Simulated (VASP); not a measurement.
# SiGe (R-3m) in VASP: notebook, part 2 of 2

VASP 6.6.1. The steps go on from the part before.

## Step 4: Single point, LDA

INCAR

```
PREC     = Accurate       # precision mode
ENCUT    = 500            # plane-wave cutoff, eV
EDIFF    = 1E-6           # SCF threshold, eV
ISMEAR   = 0              # smearing method
SIGMA    = 0.01           # smearing width, eV
LREAL    = F              # projectors in reciprocal space
LASPH    = T              # aspherical terms in the spheres
NELM     = 120            # most SCF steps
ALGO     = Normal         # electronic algorithm
ISIF     = 2              # what is computed and relaxed
LWAVE    = F              # write WAVECAR
LCHARG   = F              # write CHGCAR
NBANDS   = 26             # bands
GGA_COMPAT= F
```

KPOINTS

```
Automatic mesh
0
Gamma
  4 4 4
```

POSCAR

```
SiGe
1.0
    1.9627184945      1.1331760511      6.4105976063
   -1.9627184945      1.1331760511      6.4105976063
    0.0000000000     -2.2663521023      6.4105976063
Si Ge
2 2
Direct
    0.1861189418      0.1861189418      0.1861189418
    0.8138810582      0.8138810582      0.8138810582
    0.6889769731      0.6889769731      0.6889769731
    0.3110230269      0.3110230269      0.3110230269
```

Potentials or basis: VASP PAW LDA potentials, release 64 (Si, Ge_d).

Started as:

```sh
$ cat potpaw_LDA.64/Si/POTCAR potpaw_LDA.64/Ge_d/POTCAR > POTCAR
$ mpirun -np 1 vasp_std > vasp.out
```

OUTCAR:

```text
PREC = Accurate
   ENCUT = 500
   EDIFF = 1E-6
   ISMEAR = 0
   LREAL = F
   LASPH = T
   NELM = 120
   ISIF = 2

 ion  position               nearest neighbor table
   1  0.186  0.186  0.186-   2 2.39   2 2.39   2 2.39   4 2.40
   2  0.814  0.814  0.814-   1 2.39   1 2.39   1 2.39   3 2.40
   3  0.689  0.689  0.689-   2 2.40   4 2.42   4 2.42   4 2.42
   4  0.311  0.311  0.311-   1 2.40   3 2.42   3 2.42   3 2.42

  LATTYP: Found a trigonal (rhomboedric) cell.
 ALAT       =     6.7994200871
[... 560 lines left out ...]

  FORCE on cell =-STRESS in cart. coord.  units (eV):
  Direction    XX          YY          ZZ          XY          YZ          ZX
  --------------------------------------------------------------------------------------
  -------------------------------------------------------------------------------------
  Total       -0.7079919     -0.7079919     -1.5492133      0.0000000      0.0000000      0.0000000
  in kB      -13.2597002    -13.2597002    -29.0146032      0.0000000      0.0000000      0.0000000
  external PRESSURE =     -18.5113345 kB  Pullay stress =       0.0000000 kB

 VOLUME and BASIS-vectors are now :
 -----------------------------------------------------------------------------
  energy-cutoff  :      500.00
  volume of cell :       85.55
      direct lattice vectors                 reciprocal lattice vectors
     1.962718495  1.133176051  6.410597606     0.254748708  0.147079235  0.051997232
    -1.962718495  1.133176051  6.410597606    -0.254748708  0.147079235  0.051997232
     0.000000000 -2.266352102  6.410597606     0.000000000 -0.294158470  0.051997232

 POSITION                                       TOTAL-FORCE (eV/Angst)
 -----------------------------------------------------------------------------------
      0.00000     -0.00000      3.57940         0.000000      0.000000     -0.010518
      0.00000     -0.00000     15.65239         0.000000     -0.000000      0.010518
      0.00000     -0.00000     13.25026         0.000000      0.000000     -0.003695
      0.00000     -0.00000      5.98153         0.000000     -0.000000      0.003695
 -----------------------------------------------------------------------------------
    total drift:                               -0.000000      0.000000     -0.000000

  FREE ENERGIE OF THE ION-ELECTRON SYSTEM (eV)
  ---------------------------------------------------
  free  energy   TOTEN  =       -22.0154393741 eV

  energy  without entropy=      -22.0154393741  energy(sigma->0) =      -22.01543937
```

It took 45 s on 1 thread of Intel Xeon Platinum 8259CL at 2.50GHz (Skylake/Cascade Lake), shared host; peak memory 0.25 GiB.

Results:

| Quantity | Value |
| --- | --- |
| Free energy | -22.0154 eV |
| Pressure | -1.9 GPa |
| Largest force | 0.011 eV/Å |
| Band gap on the k mesh | 0.37 eV, direct |

Forces in eV/Å, atoms in the order of the input:
```
Si   0.000  0.000 -0.011
Si   0.000  0.000  0.011
Ge   0.000  0.000 -0.004
Ge   0.000  0.000  0.004
```

Stress tensor (GPa, compression positive):
```
-1.33  0.00  0.00
 0.00 -1.33  0.00
 0.00  0.00 -2.90
```

Levels at points of the mesh, in eV from the valence-band top:
```tsv
k point	band 15	band 16	band 17	band 18	band 19	band 20	band 21	band 22
(0.00, 0.00, 0.00)	-1.49	-0.11	0.00	0.00	0.37	1.53	2.28	2.28
(0.50, 0.00, 0.00)	-3.83	-3.69	-2.59	-2.22	0.93	1.67	4.03	4.45
(0.50, 0.50, 0.00)	-3.09	-3.07	-1.41	-1.37	0.46	0.53	0.64	3.37
(0.50, 0.50, 0.50)	-1.23	-1.23	-0.62	-0.62	1.12	1.18	2.99	2.99
```

Caveat: the k points lie up to 0.47 Å⁻¹ apart. A k mesh can miss the band edges.

## Step 5: Single point, PBE

INCAR

```
SYSTEM = SiGe
  PREC = Accurate
  ENCUT = 500
  EDIFF = 1E-6
  ISMEAR = 0
  SIGMA = 0.01
  LREAL = .False.
  LASPH = .True.
  NELM = 120
  ALGO = Normal
  ISIF = 2
  LWAVE = .False.
  LCHARG = .False.
  GGA = PE
  NBANDS = 26
  GGA_COMPAT = .False.
```

KPOINTS

```
Automatic mesh
0
Gamma
  6 6 6
  0 0 0
```

POSCAR is that of step 4.

Potentials or basis: VASP PAW PBE potentials, release 64 (Si, Ge_d).

Started as:

```sh
$ cat potpaw_PBE.64/Si/POTCAR potpaw_PBE.64/Ge_d/POTCAR > POTCAR
$ mpirun -np 1 vasp_std > vasp.out
```

It took 1.8 min on 1 thread of Intel Xeon Platinum 8259CL at 2.50GHz (Skylake/Cascade Lake), shared host; peak memory 0.36 GiB.

The run converged. Its results:

- Free energy: -19.7505 eV
- Pressure: 2.1 GPa
- Largest force: 0.074 eV/Å
- Band gap on the k mesh: 0.51 eV, direct

Forces on the atoms (eV/Å):
```
Si   0.000  0.000 -0.074
Si   0.000  0.000  0.074
Ge   0.000  0.000  0.069
Ge   0.000  0.000 -0.069
```

Stress tensor (GPa, compression positive):
```
2.20 0.00 0.00
0.00 2.20 0.00
0.00 0.00 2.03
```

Levels at points of the mesh, in eV from the valence-band top:
| k point | band 15 | band 16 | band 17 | band 18 | band 19 | band 20 | band 21 | band 22 |
| --- | --- | --- | --- | --- | --- | --- | --- | --- |
| (0.00, 0.00, 0.00) | -1.51 | -0.12 | 0.00 | 0.00 | 0.51 | 1.66 | 2.31 | 2.31 |
| (0.50, 0.00, 0.00) | -3.81 | -3.68 | -2.62 | -2.20 | 1.01 | 1.78 | 4.10 | 4.54 |
| (0.50, 0.50, 0.00) | -3.10 | -3.07 | -1.42 | -1.37 | 0.56 | 0.62 | 0.74 | 3.40 |
| (0.50, 0.50, 0.50) | -1.27 | -1.27 | -0.60 | -0.60 | 1.21 | 1.33 | 3.01 | 3.01 |

A k mesh can miss the band edges. Expect the measured gap to be larger: semilocal functionals such as PBE lack the derivative discontinuity.

## Step 6: The runs side by side

| level | potentials or basis | k mesh | gap on the mesh (eV) | pressure (GPa) | largest force (eV/Å) |
| --- | --- | --- | --- | --- | --- |
| PBE | VASP PAW PBE potentials, release 64 (Si, Ge_d) | 4 × 4 × 4 | 0.51 | 2.3 | 0.08 |
| LDA | VASP PAW LDA potentials, release 64 (Si, Ge_d) | 4 × 4 × 4 | 0.37 | -1.9 | 0.01 |
| PBE | VASP PAW PBE potentials, release 64 (Si, Ge_d) | 6 × 6 × 6 | 0.51 | 2.1 | 0.07 |

Alike in all rows: task single point; no spin polarisation; cell as given; cutoff (eV) 500; smearing gaussian 0.01 eV.

Caveats: some runs use coarse meshes.

Absolute energies hang on the potentials; compare differences alone.
